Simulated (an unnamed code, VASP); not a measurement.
**Ni: VASP beside the unnamed code**

```
CELL_PARAMETERS angstrom
2.31873 0.00000 0.00000
0.00000 2.31873 0.00000
0.00000 0.00000 2.31873
ATOMIC_POSITIONS crystal
Ni 0.00000 0.00000 0.00000
```

Alike in both runs: task single point; functional LDA; k mesh 23 × 23 × 23; occupations fermi-dirac, width 0.05 eV; collinear spin.

|  | VASP | unnamed code |
| --- | --- | --- |
| version | VASP 6.6.1 | unnamed code |
| potentials or method | VASP PAW LDA potentials, release 64 (Ni), cutoff 520 eV | plane waves (420 eV) with PAW, scalar-relativistic |
| valence electrons in the cell | 10 | 18 |

|  | VASP | unnamed code | unnamed code less VASP |
| --- | --- | --- | --- |
| pressure (GPa) | -12.0 | -11.9 | +0.15 |
| net moment per atom (μB) | 0.48 | 0.54 | +0.055 |
| size of the moment on the site where the two differ most (μB) | 0.48 | 0.54 | +0.062 |

LDA's correlation is that of Perdew and Zunger in VASP and of Perdew and Wang (1992) in the unnamed code. Site moments also hang on the region over which each program counts them. VASP's potentials hold 10 valence electrons a cell and the unnamed code's 18, so a difference there can come from the potentials and not from the codes.
